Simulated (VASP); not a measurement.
# Gd (Pm-3m) in VASP: further runs, part 2 of 2

VASP 6.6.1. The steps go on from the part before.

## (4) Electric field gradients, PBE, collinear spin, ferromagnetic start (33.61 Å³/atom)

This run uses another cell than the first one, of 33.61 Å³/atom.

Contents of INCAR:

```
SYSTEM = Gd
  PREC = Accurate
  ENCUT = 520
  EDIFF = 1E-8
  ISMEAR = -1
  SIGMA = 0.05
  LREAL = .False.
  LASPH = .True.
  NELM = 200
  ALGO = Normal
  ISIF = 2
  LWAVE = .False.
  LCHARG = .False.
  ISPIN = 2
  MAGMOM = 7
  LORBIT = 11
  LMAXMIX = 6
  GGA = PE
  LEFG = .True.
  NBANDS = 19
  GGA_COMPAT = .False.
```

Contents of KPOINTS:

```
Automatic mesh
0
Gamma
  10 10 10
  0 0 0
```

Contents of POSCAR:

```
Gd
1.0
    3.2272669957      0.0000000000      0.0000000000
    0.0000000000      3.2272669957      0.0000000000
    0.0000000000      0.0000000000      3.2272669957
Gd
1
Direct
    0.0000000000      0.0000000000      0.0000000000
```

Potentials or basis: VASP PAW PBE potentials, release 64 (Gd).

Launch:

```console
$ cat potpaw_PBE.64/Gd/POTCAR > POTCAR
$ mpirun -np 1 vasp_std > vasp.out
```

OUTCAR:

```text
SYSTEM = Gd
   PREC = Accurate
   ENCUT = 520
   EDIFF = 1E-8
   ISMEAR = -1
   LREAL = .False.
   LASPH = .True.
   NELM = 200
   ISIF = 2
   ISPIN = 2
   LORBIT = 11
   GGA = PE

 ion  position               nearest neighbor table
   1  0.000  0.000  0.000-

  LATTYP: Found a simple cubic cell.
 ALAT       =     3.2272669957

  Lattice vectors:

 A1 = (   3.2272669957,   0.0000000000,   0.0000000000)
 A2 = (   0.0000000000,   3.2272669957,   0.0000000000)
 A3 = (   0.0000000000,   0.0000000000,   3.2272669957)

Analysis of symmetry for initial positions (statically):
=====================================================================
 Subroutine PRICEL returns:
 Original cell was already a primitive cell.

 Routine SETGRP: Setting up the symmetry group for a
 simple cubic supercell.

 Subroutine GETGRP returns: Found 48 space group operations
 (whereof 48 operations were pure point group operations)
 out of a pool of 48 trial point group operations.

The static configuration has the point symmetry O_h .

Analysis of symmetry for dynamics (positions and initial velocities):
=====================================================================
 Subroutine PRICEL returns:
 Original cell was already a primitive cell.

 Routine SETGRP: Setting up the symmetry group for a
 simple cubic supercell.

 Subroutine GETGRP returns: Found 48 space group operations
 (whereof 48 operations were pure point group operations)
 out of a pool of 48 trial point group operations.

The dynamic configuration has the point symmetry O_h .

Analysis of structural, dynamic, and magnetic symmetry:
=====================================================================
 Subroutine PRICEL returns:
 Original cell was already a primitive cell.

 Routine SETGRP: Setting up the symmetry group for a
 simple cubic supercell.

 Subroutine GETGRP returns: Found 48 space group operations
 (whereof 48 operations were pure point group operations)
 out of a pool of 48 trial point group operations.

The overall configuration has the point symmetry O_h .

 Subroutine INISYM returns: Found 48 space group operations
 (whereof 48 operations are pure point group operations),
 and found     1 'primitive' translations

----------------------------------------------------------------------------------------

                                     Primitive cell

  volume of cell :      33.6128

  direct lattice vectors                    reciprocal lattice vectors
     3.227266996  0.000000000  0.000000000     0.309859705  0.000000000  0.000000000
     0.000000000  3.227266996  0.000000000     0.000000000  0.309859705  0.000000000
     0.000000000  0.000000000  3.227266996     0.000000000  0.000000000  0.309859705

  length of vectors
     3.227266996  3.227266996  3.227266996     0.309859705  0.309859705  0.309859705

  position of ions in fractional coordinates (direct lattice)
     0.000000000  0.000000000  0.000000000

  ion indices of the primitive-cell ions
   primitive index   ion index
                 1           1

[... 86 lines left out ...]
   ISMEAR =    -1;   SIGMA  =   0.05  broadening in eV -4-tet -1-fermi 0-gaus
   EFERMI_NEDOS =   21; number of points for ismear=-14 and -15
   IALGO  =     38    algorithm
   IMIX   =      4    mixing-type and parameters
     AMIX     =   0.40;   BMIX     =  1.00
     AMIX_MAG =   1.60;   BMIX_MAG =  1.00
  volume/ion in A,a.u.               =      33.61       226.83
  Fermi-wavevector in a.u.,A,eV,Ry     =   1.329426  2.512250 24.046569  1.767373
  Thomas-Fermi vector in A             =   2.458589
   LORBIT       =     11    0 simple, 1 ext, 2 COOP (PROOUT), +10 PAW based schemes
   GGA     = PE    functional components
   LHFCALC =     F    Hartree Fock is set to
   AEXX    =    0.0000 exact exchange contribution
   IVDW    =     0    specifies the selected vdW correction
   LEPSILON=     F    determine dielectric tensor
   LRPA    =     F    only Hartree local field effects (RPA)
 spin polarized calculation
  energy-cutoff  :      520.00
  volume of cell :       33.61
 maximum number of plane-waves:       925
   NGX = 13   NGY = 13   NGZ = 13

 number of electron      17.9999981 magnetization       7.8763724

 Free energy of the ion-electron system (eV)
  ---------------------------------------------------
  ext. energy  EPLUGINS =         0.00000000
  ---------------------------------------------------
  free energy    TOTEN  =       -11.10448620 eV

  energy without entropy =      -11.09175879  energy(sigma->0) =      -11.09812250

 E-fermi :   2.7668     XC(G=0):  -9.8284

 val. band max:        2.7630005412   @ k =   0.5000   0.5000   0.4000
 cond. band min:       2.7753581113   @ k =   0.5000   0.5000   0.1000
 fundamental gap:      0.0123575701
 Fermi energy:         2.7668374483

 spin component 1

 k-point     1 :       0.0000    0.0000    0.0000
  band No.  band energies     occupation
      1     -42.7166      1.00000
      2     -19.6376      1.00000
      3     -19.6376      1.00000
      4     -19.6376      1.00000
      5      -2.2398      1.00000
      6      -2.2398      1.00000
[... 517 lines left out ...]
     18      11.0842      0.00000
     19      14.9519      0.00000

 [... further k-points ...]

 spin component 2

 k-point     1 :       0.0000    0.0000    0.0000
  band No.  band energies     occupation
      1     -39.3946      1.00000
      2     -17.1157      1.00000
      3     -17.1157      1.00000
      4     -17.1157      1.00000
      5      -1.0821      1.00000
      6       3.0419      0.00407
[... 517 lines left out ...]
     18      12.3442      0.00000
     19      16.0620      0.00000

 [... further k-points ...]
[... 5 lines left out ...]
  --------------------------------------------------------------------------------------
  -------------------------------------------------------------------------------------
  Total        0.1800397      0.1800397      0.1800397     -0.0000000      0.0000000     -0.0000000
  in kB        8.5817182      8.5817182      8.5817182     -0.0000000      0.0000000     -0.0000000
  external PRESSURE =       8.5817182 kB  Pullay stress =       0.0000000 kB

 VOLUME and BASIS-vectors are now :
 -----------------------------------------------------------------------------
  energy-cutoff  :      520.00
  volume of cell :       33.61
      direct lattice vectors                 reciprocal lattice vectors
     3.227266996  0.000000000  0.000000000     0.309859705  0.000000000  0.000000000
     0.000000000  3.227266996  0.000000000     0.000000000  0.309859705  0.000000000
     0.000000000  0.000000000  3.227266996     0.000000000  0.000000000  0.309859705

 POSITION                                       TOTAL-FORCE (eV/Angst)
 -----------------------------------------------------------------------------------
      0.00000      0.00000      0.00000         0.000000      0.000000      0.000000
 -----------------------------------------------------------------------------------
    total drift:                                0.000000     -0.000000     -0.000000

  FREE ENERGIE OF THE ION-ELECTRON SYSTEM (eV)
  ---------------------------------------------------
  free  energy   TOTEN  =       -11.1044862020 eV

  energy  without entropy=      -11.0917587911  energy(sigma->0) =      -11.09812250

 Electric field gradients (V/A^2)
---------------------------------------------------------------------
 ion       V_xx      V_yy      V_zz      V_xy      V_xz      V_yz
---------------------------------------------------------------------
   1      -0.000     0.000     0.000     0.000     0.000     0.000
---------------------------------------------------------------------

 Electric field gradients after diagonalization (V/A^2)
 (convention: |V_zz| > |V_xx| > |V_yy|)
----------------------------------------------------------------------
 ion       V_xx      V_yy      V_zz     asymmetry (V_yy - V_xx)/ V_zz
----------------------------------------------------------------------
   1       0.000     0.000    -0.000       0.275
----------------------------------------------------------------------

           NMR quadrupolar parameters

 Cq : quadrupolar parameter    Cq=e*Q*V_zz/h
 eta: asymmetry parameters     (V_yy - V_xx)/ V_zz
 Q  : nuclear electric quadrupole moment in mb (millibarn)
----------------------------------------------------------------------
 ion       Cq(MHz)       eta       Q (mb)
----------------------------------------------------------------------
   1      -0.000       0.275       1.000
----------------------------------------------------------------------

 total charge

# of ion       s       p       d       f       tot
--------------------------------------------------
    1        2.072   5.542   0.685   6.979  15.278

 magnetization (x)

# of ion       s       p       d       f       tot
--------------------------------------------------
    1        0.025  -0.070   0.387   6.814   7.156
```

Wall time 3.1 min (1 thread of Oxide Virtual Turin-like, shared host); peak memory 0.16 GiB.

What came out:

```
Free energy                                           : -11.1045 eV
Pressure                                              : 0.9 GPa
Net moment                                            : 7.88 μB per cell
Site moments                                          : Gd +7.16 μB
Largest electric field gradient by atom               : under 0.05 V/Å² on every atom
Valence electrons inside the program's atomic spheres : Gd 15.28
```

Levels at points of the mesh, in eV from the Fermi level:
Spin up:
```csv
k point,band 10,band 11,band 12,band 13,band 14,band 15,band 16,band 17
"(0.00, 0.00, 0.00)",-4.94,-4.89,-4.80,-1.40,-1.40,5.65,5.65,5.65
"(0.50, 0.00, 0.00)",-4.86,-4.86,-2.24,-0.65,0.40,2.61,2.61,5.98
"(0.50, 0.50, 0.00)",-4.88,-4.85,-2.40,-0.45,3.25,3.25,4.14,4.14
"(0.50, 0.50, 0.50)",-4.90,-4.90,-1.13,-1.13,-1.13,5.82,7.73,7.73
```
Spin down:
```csv
k point,band 3,band 4,band 5,band 6,band 7,band 8
"(0.00, 0.00, 0.00)",-19.88,-19.88,-3.85,0.28,0.28,0.42
"(0.50, 0.00, 0.00)",-19.77,-19.77,-0.87,0.08,0.25,0.47
"(0.50, 0.50, 0.00)",-20.84,-19.67,-1.65,0.27,0.27,0.44
"(0.50, 0.50, 0.50)",-20.68,-20.68,-0.14,-0.14,-0.14,0.17
```

Caveat: spin-orbit coupling is left out, which moves the levels of the heavy elements; semilocal functionals describe open f shells poorly, which spoils levels, moments and volumes. The state reached can hang on the start; a lower one may exist.
